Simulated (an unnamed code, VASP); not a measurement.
One calculation of Ta3HN3, two programs

INCAR

```
PREC = Accurate ; ENCUT = 520
EDIFF = 1E-6 ; ISMEAR = 0
SIGMA = 0.1 ; LREAL = F
LASPH = T ; NELM = 150
ALGO = Fast ; ISIF = 2
LWAVE = F ; LCHARG = F
ISPIN = 2 ; MAGMOM = 0 0 0 0 0 0 1
LORBIT = 11 ; LMAXMIX = 4
LDIPOL = T ; IDIPOL = 3
DIPOL = 0.5 0.5 0.318 ; GGA = PE
NBANDS = 38
```

File KPOINTS:

```
Automatic mesh
0
Gamma
  9 9 1
```

Contents of POSCAR:

```
Ta3HN3
1.0
    3.1228193035      0.0000000000      0.0000000000
    0.0000000000      3.1228193035      0.0000000000
    0.0000000000      0.0000000000     21.5908392430
Ta N H
3 3 1
Direct
    0.0000000000      0.0000000000      0.1852637572
    0.5000000000      0.5000000000      0.2890369107
    0.0000000000      0.0000000000      0.3832407719
    0.5000000000      0.5000000000      0.1852637572
    0.0000000000      0.0000000000      0.2843927699
    0.5000000000      0.5000000000      0.3978927890
    1.0000000000      1.0000000000      0.5021036524
```

Input for the unnamed code:

```yaml
crystal:
  lattice:
    - [3.1228193035, 0.0, 0.0]
    - [0.0, 3.1228193035, 0.0]
    - [0.0, 0.0, 21.590839243]
  atoms:
    - { symbol: Ta, position: [0.0, 0.0, 0.1852637572] }
    - { symbol: "N", position: [0.5, 0.5, 0.1852637572] }
    - { symbol: Ta, position: [0.5, 0.5, 0.2890369107] }
    - { symbol: "N", position: [0.0, 0.0, 0.2843927699] }
    - { symbol: Ta, position: [0.0, 0.0, 0.3832407719] }
    - { symbol: "N", position: [0.5, 0.5, 0.397892789] }
    - { symbol: H, position: [1.0, 1.0, 0.5021036524], spin: 1.0 }
basis:
  ecutwfc: 420
kpoints:
  mp_grid: { grid: [9, 9, 1] }
hamiltonian:
  xc: pbe
  pseudopotentials: { kind: paw, paw: { folder: soft_1 } }
scf:
  occupations: { method: gaussian, width: 0.1 }
output:
  forces: true
  eigenvalues: true
  populations: true
magnetization:
  spin_polarized: true
efield:
  axis: 3
  dipole_correction: true
  ramp_width: 0.04
```

Alike in both runs: task single point; functional PBE; k mesh 9 × 9 × 1; occupations gaussian, width 0.1 eV; collinear spin.

```csv
,VASP,unnamed code
version,VASP 6.6.1,unnamed code
potentials or method,"VASP PAW PBE potentials, release 64 (Ta_pv, N, H)","scalar-relativistic, plane waves, PAW"
plane-wave cutoff (eV),520,420
valence electrons in the cell,49,55
```

```tsv
	VASP	unnamed code	unnamed code less VASP
gap on the k mesh at the Fermi level (eV)	none	none	-
rms of the force components (eV/Å)	1.046	1.045	-0.0008
net moment per atom (μB)	0.02	0.02	+0.001
size of the moment on the site where the two differ most (μB)	0.15	0.31	+0.165
```

Site moments also hang on the region over which each program counts them. A gap of «none» marks a metal or a gap that the smearing closes. With one functional, cell and mesh, what is left measures potentials, basis and numerics. VASP's potentials hold 49 valence electrons a cell and the unnamed code's 55, so a difference there can come from the potentials and not from the codes.

Neither program's run includes spin-orbit coupling.

How long it took:

|  | unnamed code | VASP |
| --- | --- | --- |
| wall time | 40 s | not given |
| run on | 1 thread | 1 core |
| processor | Arm Neoverse V2 | virtual AMD Turin |
| launch command | `dft run input.yaml --threads 1 --pin off --max-ram 3072MiB --backend cpu --events-out ev --progress --plain --runs-dir out` | `mpirun -np 1 vasp_std > vasp.out` |

Each time is that of a single run on a shared host, so it is rough. A time includes anything else that the run computed. The unnamed code was a development build.
